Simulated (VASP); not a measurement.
# Yb (Fm-3m) in VASP: single point with PBE

Aim: the single point of Yb with PBE.

Everything below comes from runs of VASP 6.6.1. Logs are shortened: lines on timing, memory, paths and dates and some standing lists are left out, and cuts for length are marked.

### 1 The cell of the first run

Symmetry: Fm-3m, No. 225, cubic system. The conventional cell has a = 5.224 Å, b = 5.224 Å, c = 5.224 Å, α = 90.00°, β = 90.00°, γ = 90.00°. Yb (site symmetry m-3m) has 12 Yb at 3.69 Å within 4.9 Å.

### 2 Single point, PBE

INCAR reads:

```
SYSTEM = Yb
PREC = Accurate
ENCUT = 600
EDIFF = 1E-6
ISMEAR = 0
SIGMA = 0.05
LREAL = .FALSE.
LASPH = .TRUE.
NELM = 200
ALGO = Normal
ISIF = 2
LWAVE = .FALSE.
LCHARG = .FALSE.
GGA = PE
NBANDS = 18
GGA_COMPAT = .FALSE.
LMAXMIX = 6
```

KPOINTS reads:

```
regular mesh
0
G
  7 7 7
  0 0 0
```

POSCAR reads:

```
Yb
1.0
    0.0000000000      2.6119663918      2.6119663918
    2.6119663918      0.0000000000      2.6119663918
    2.6119663918      2.6119663918      0.0000000000
Yb
1
Direct
    0.0000000000      0.0000000000      0.0000000000
```

Potentials or basis: VASP PAW PBE potentials, release 64 (Yb).

Command:

```sh
$ cat potpaw_PBE.64/Yb/POTCAR > POTCAR
$ mpirun -np 1 vasp_std > vasp.out
```

OUTCAR:

```text
SYSTEM = Yb
   PREC = Accurate
   ENCUT = 600
   EDIFF = 1E-6
   ISMEAR = 0
   LREAL = .FALSE.
   LASPH = .TRUE.
   NELM = 200
   ISIF = 2
   GGA = PE

 ion  position               nearest neighbor table
   1  0.000  0.000  0.000-

  LATTYP: Found a face centered cubic cell.
 ALAT       =     5.2239327836

  Lattice vectors:

 A1 = (   0.0000000000,   2.6119663918,   2.6119663918)
 A2 = (   2.6119663918,   0.0000000000,   2.6119663918)
 A3 = (   2.6119663918,   2.6119663918,   0.0000000000)

Analysis of symmetry for initial positions (statically):
=====================================================================
 Subroutine PRICEL returns:
 Original cell was already a primitive cell.

 Routine SETGRP: Setting up the symmetry group for a
 face centered cubic supercell.

 Subroutine GETGRP returns: Found 48 space group operations
 (whereof 48 operations were pure point group operations)
 out of a pool of 48 trial point group operations.

The static configuration has the point symmetry O_h .

Analysis of symmetry for dynamics (positions and initial velocities):
=====================================================================
 Subroutine PRICEL returns:
 Original cell was already a primitive cell.

 Routine SETGRP: Setting up the symmetry group for a
 face centered cubic supercell.

 Subroutine GETGRP returns: Found 48 space group operations
 (whereof 48 operations were pure point group operations)
 out of a pool of 48 trial point group operations.

The dynamic configuration has the point symmetry O_h .

 Subroutine INISYM returns: Found 48 space group operations
 (whereof 48 operations are pure point group operations),
 and found     1 'primitive' translations

----------------------------------------------------------------------------------------

                                     Primitive cell

  volume of cell :      35.6396

  direct lattice vectors                    reciprocal lattice vectors
     0.000000000  2.611966392  2.611966392    -0.191426659  0.191426659  0.191426659
     2.611966392  0.000000000  2.611966392     0.191426659 -0.191426659  0.191426659
     2.611966392  2.611966392  0.000000000     0.191426659  0.191426659 -0.191426659

  length of vectors
     3.693878296  3.693878296  3.693878296     0.331560699  0.331560699  0.331560699

  position of ions in fractional coordinates (direct lattice)
     0.000000000  0.000000000  0.000000000

  ion indices of the primitive-cell ions
   primitive index   ion index
                 1           1

----------------------------------------------------------------------------------------

 KPOINTS: regular mesh

Automatic generation of k-mesh.
 Grid dimensions read from file:
 generate k-points for:    7    7    7

 Generating k-lattice:

  Cartesian coordinates                     Fractional coordinates (reciprocal lattice)
    -0.027346666  0.027346666  0.027346666     0.142857143  0.000000000  0.000000000
     0.027346666 -0.027346666  0.027346666     0.000000000  0.142857143  0.000000000
     0.027346666  0.027346666 -0.027346666     0.000000000  0.000000000  0.142857143

  Length of vectors
     0.047365814  0.047365814  0.047365814

  Shift w.r.t. Gamma in fractional coordinates (k-lattice)
     0.000000000  0.000000000  0.000000000

 Subroutine IBZKPT returns following result:
 ===========================================

 Found     20 irreducible k-points:

 Following reciprocal coordinates:
            Coordinates               Weight
  0.000000  0.000000  0.000000      1.000000
  0.142857  0.000000  0.000000      8.000000
  0.285714  0.000000  0.000000      8.000000
  0.428571  0.000000  0.000000      8.000000
  0.142857  0.142857  0.000000      6.000000
  0.285714  0.142857  0.000000     24.000000
[... 12 lines left out ...]
 -0.428571  0.428571  0.142857     24.000000
 -0.285714  0.428571  0.142857     24.000000
   k-points           NKPTS =     20   k-points in BZ     NKDIM =     20   number of bands    NBANDS=     18
   number of dos      NEDOS =    301   number of ions     NIONS =      1
   total plane-waves  NPLWV =  27000
   dimension x,y,z NGX =    30 NGY =   30 NGZ =   30
   dimension x,y,z NGXF=    60 NGYF=   60 NGZF=   60
   ions per type =               1
   NGX,Y,Z   is equivalent  to a cutoff of  13.50, 13.50, 13.50 a.u.
   NGXF,Y,Z  is equivalent  to a cutoff of  27.00, 27.00, 27.00 a.u.
 SYSTEM =  Yb
   PREC   = accura    normal or accurate (medium, high low for compatibility)
   ISTART =      0    job   : 0-new  1-cont  2-samecut
   ICHARG =      2    charge: 1-file 2-atom 10-const
   ISPIN  =      1    spin polarized calculation?
   LNONCOLLINEAR =      F non collinear calculations
   LSORBIT =      F    spin-orbit coupling
   LASPH  =      T    aspherical Exc in radial PAW
   ENCUT  =  600.0 eV  44.10 Ry    6.64 a.u.   7.38  7.38  7.38*2*pi/ulx,y,z
   NELM   =    200;   NELMIN=  2; NELMDL= -5     # of ELM steps
   EDIFF  = 0.1E-05   stopping-criterion for ELM
   LREAL  =      F    real-space projection
   EDIFFG = 0.1E-04   stopping-criterion for IOM
   NSW    =      0    number of steps for IOM
   IBRION =     -1    ionic relax: 0-MD 1-quasi-New 2-CG
   NFREE  =      0    steps in history (QN), initial steepest desc. (CG)
   ISIF   =      2    stress and relaxation
   ISYM   =      2    0-nonsym 1-usesym 2-fastsym
   POTIM  = 0.5000    time-step for ionic-motion
   TEBEG  =    0.0;   TEEND  =   0.0 temperature during run
   PSTRESS=    0.0 pullay stress
   NELECT =      24.0000    total number of electrons
   NUPDOWN=      -1.0000    fix difference up-down
   EMIN   =  10.00;   EMAX   =-10.00  energy-range for DOS
   EFERMI =   0.00;   METHOD = LEGACY
   ISMEAR =     0;   SIGMA  =   0.05  broadening in eV -4-tet -1-fermi 0-gaus
   EFERMI_NEDOS =   21; number of points for ismear=-14 and -15
   IALGO  =     38    algorithm
   IMIX   =      4    mixing-type and parameters
     AMIX     =   0.40;   BMIX     =  1.00
     AMIX_MAG =   1.60;   BMIX_MAG =  1.00
  volume/ion in A,a.u.               =      35.64       240.51
  Fermi-wavevector in a.u.,A,eV,Ry     =   1.434942  2.711647 28.015190  2.059058
  Thomas-Fermi vector in A             =   2.554295
   LORBIT       =      0    0 simple, 1 ext, 2 COOP (PROOUT), +10 PAW based schemes
   GGA     = PE    functional components
   LHFCALC =     F    Hartree Fock is set to
   AEXX    =    0.0000 exact exchange contribution
   IVDW    =     0    specifies the selected vdW correction
   LEPSILON=     F    determine dielectric tensor
   LRPA    =     F    only Hartree local field effects (RPA)
 non-spin polarized calculation
 Gauss-broadening in eV      SIGMA  =   0.05
  energy-cutoff  :      600.00
  volume of cell :       35.64
 maximum number of plane-waves:      1243
 NGX is ok and might be reduce to    30

 number of electron      23.9999996 magnetization

 Free energy of the ion-electron system (eV)
  ---------------------------------------------------
  ext. energy  EPLUGINS =         0.00000000
  ---------------------------------------------------
  free energy    TOTEN  =        -3.56643094 eV

  energy without entropy =       -3.56301528  energy(sigma->0) =       -3.56472311

 E-fermi :   1.6261     XC(G=0):  -9.4762

 val. band max:        1.6070487564   @ k =  -0.2857   0.4286   0.1429
 cond. band min:       1.6451116526   @ k =  -0.4286   0.2857   0.0000
 fundamental gap:      0.0380628962
 Fermi energy:         1.6260811037

 k-point     1 :       0.0000    0.0000    0.0000
  band No.  band energies     occupation
      1     -50.0868      2.00000
      2     -22.2731      2.00000
      3     -22.2731      2.00000
      4     -22.2731      2.00000
      5      -3.5736      2.00000
      6       1.1631      2.00000
[... 10 lines left out ...]
     17       6.6302      0.00000
     18      11.1588      0.00000

 k-point     2 :       0.1429    0.0000    0.0000
  band No.  band energies     occupation
      1     -50.0836      2.00000
      2     -22.3411      2.00000
      3     -22.2821      2.00000
      4     -22.2821      2.00000
      5      -3.1044      2.00000
      6       1.1679      2.00000
[... 10 lines left out ...]
     17       6.4126      0.00000
     18      11.9053      0.00000

 k-point     3 :       0.2857    0.0000    0.0000
  band No.  band energies     occupation
      1     -50.0763      2.00000
      2     -22.4900      2.00000
      3     -22.3023      2.00000
      4     -22.3023      2.00000
      5      -1.8684      2.00000
      6       1.1861      2.00000
[... 10 lines left out ...]
     17       6.8004      0.00000
     18      10.3666      0.00000

 k-point     4 :       0.4286    0.0000    0.0000
  band No.  band energies     occupation
      1     -50.0705      2.00000
      2     -22.6058      2.00000
      3     -22.3184      2.00000
      4     -22.3184      2.00000
      5      -0.5079      2.00000
      6       1.1982      2.00000
[... 10 lines left out ...]
     17       7.9464      0.00000
     18       9.3244      0.00000

 k-point     5 :       0.1429    0.1429    0.0000
  band No.  band energies     occupation
      1     -50.0825      2.00000
      2     -22.3393      2.00000
      3     -22.2972      2.00000
      4     -22.2972      2.00000
      5      -2.9485      2.00000
      6       1.1697      2.00000
[... 10 lines left out ...]
     17       6.8865      0.00000
     18      12.6023      0.00000

 k-point     6 :       0.2857    0.1429    0.0000
  band No.  band energies     occupation
      1     -50.0766      2.00000
      2     -22.4490      2.00000
      3     -22.3211      2.00000
      4     -22.3174      2.00000
      5      -1.9588      2.00000
      6       1.1848      2.00000
[... 10 lines left out ...]
     17       7.2633      0.00000
     18      11.6042      0.00000

 k-point     7 :       0.4286    0.1429    0.0000
  band No.  band energies     occupation
      1     -50.0703      2.00000
      2     -22.5650      2.00000
      3     -22.3473      2.00000
      4     -22.3358      2.00000
      5      -0.5285      2.00000
      6       1.2061      2.00000
[... 10 lines left out ...]
     17       8.1437      0.00000
     18       9.5405      0.00000

 k-point     8 :      -0.4286    0.1429    0.0000
  band No.  band energies     occupation
      1     -50.0683      2.00000
      2     -22.5983      2.00000
      3     -22.3686      2.00000
      4     -22.3304      2.00000
      5       0.1558      2.00000
      6       1.1909      2.00000
[... 10 lines left out ...]
     17       8.2084      0.00000
     18       8.9704      0.00000
[... 145 lines left out ...]
     17       8.1238      0.00000
     18      10.1923      0.00000

 k-point    16 :      -0.4286    0.4286    0.0000
  band No.  band energies     occupation
      1     -50.0640      2.00000
      2     -22.5820      2.00000
      3     -22.4293      2.00000
      4     -22.3909      2.00000
      5       0.6451      2.00000
      6       1.2493      2.00000
[... 10 lines left out ...]
     17       8.4106      0.00000
     18       9.1402      0.00000

 k-point    17 :       0.4286    0.2857    0.1429
  band No.  band energies     occupation
      1     -50.0712      2.00000
      2     -22.5103      2.00000
      3     -22.3840      2.00000
      4     -22.3319      2.00000
      5      -0.8368      2.00000
      6       1.2093      2.00000
[... 10 lines left out ...]
     17       8.2167      0.00000
     18      10.5131      0.00000

 k-point    18 :      -0.4286    0.2857    0.1429
  band No.  band energies     occupation
      1     -50.0668      2.00000
      2     -22.5552      2.00000
      3     -22.4269      2.00000
      4     -22.3543      2.00000
      5       0.5428      2.00000
      6       1.2027      2.00000
[... 10 lines left out ...]
     17       8.2977      0.00000
     18       9.2962      0.00000

 k-point    19 :      -0.4286    0.4286    0.1429
  band No.  band energies     occupation
      1     -50.0649      2.00000
      2     -22.5591      2.00000
      3     -22.4317      2.00000
      4     -22.3918      2.00000
      5       0.6847      2.00000
      6       1.2405      2.00000
[... 10 lines left out ...]
     17       8.5186      0.00000
     18       9.2685      0.00000

 k-point    20 :      -0.2857    0.4286    0.1429
  band No.  band energies     occupation
      1     -50.0644      2.00000
      2     -22.5156      2.00000
      3     -22.4945      2.00000
      4     -22.3862      2.00000
      5       1.1472      2.00000
      6       1.2118      2.00000
[... 10 lines left out ...]
     17       8.0559      0.00000
     18      10.0199      0.00000

------------------------ aborting loop because EDIFF is reached ----------------------------------------

  FORCE on cell =-STRESS in cart. coord.  units (eV):
  Direction    XX          YY          ZZ          XY          YZ          ZX
  --------------------------------------------------------------------------------------
  -------------------------------------------------------------------------------------
  Total        0.0034295      0.0034295      0.0034295      0.0000000      0.0000000      0.0000000
  in kB        0.1541743      0.1541743      0.1541743      0.0000000      0.0000000      0.0000000
  external PRESSURE =       0.1541743 kB  Pullay stress =       0.0000000 kB

 VOLUME and BASIS-vectors are now :
 -----------------------------------------------------------------------------
  energy-cutoff  :      600.00
  volume of cell :       35.64
      direct lattice vectors                 reciprocal lattice vectors
     0.000000000  2.611966392  2.611966392    -0.191426659  0.191426659  0.191426659
     2.611966392  0.000000000  2.611966392     0.191426659 -0.191426659  0.191426659
     2.611966392  2.611966392  0.000000000     0.191426659  0.191426659 -0.191426659

 POSITION                                       TOTAL-FORCE (eV/Angst)
 -----------------------------------------------------------------------------------
      0.00000      0.00000      0.00000        -0.000000     -0.000000     -0.000000
 -----------------------------------------------------------------------------------
    total drift:                               -0.000000     -0.000000      0.000000

  FREE ENERGIE OF THE ION-ELECTRON SYSTEM (eV)
  ---------------------------------------------------
  free  energy   TOTEN  =        -3.5664309403 eV

  energy  without entropy=       -3.5630152840  energy(sigma->0) =       -3.56472311
```

It took 25 s on 1 thread of Intel Xeon 8481C, shared host; peak memory 0.19 GiB.

What came out:

- Free energy: -3.5664 eV
- Pressure: 0.0 GPa

Caveat: spin-orbit coupling is left out, which moves the levels of the heavy elements. Spin polarisation is off, so any magnetic state and its effect on volume and gap are missing.
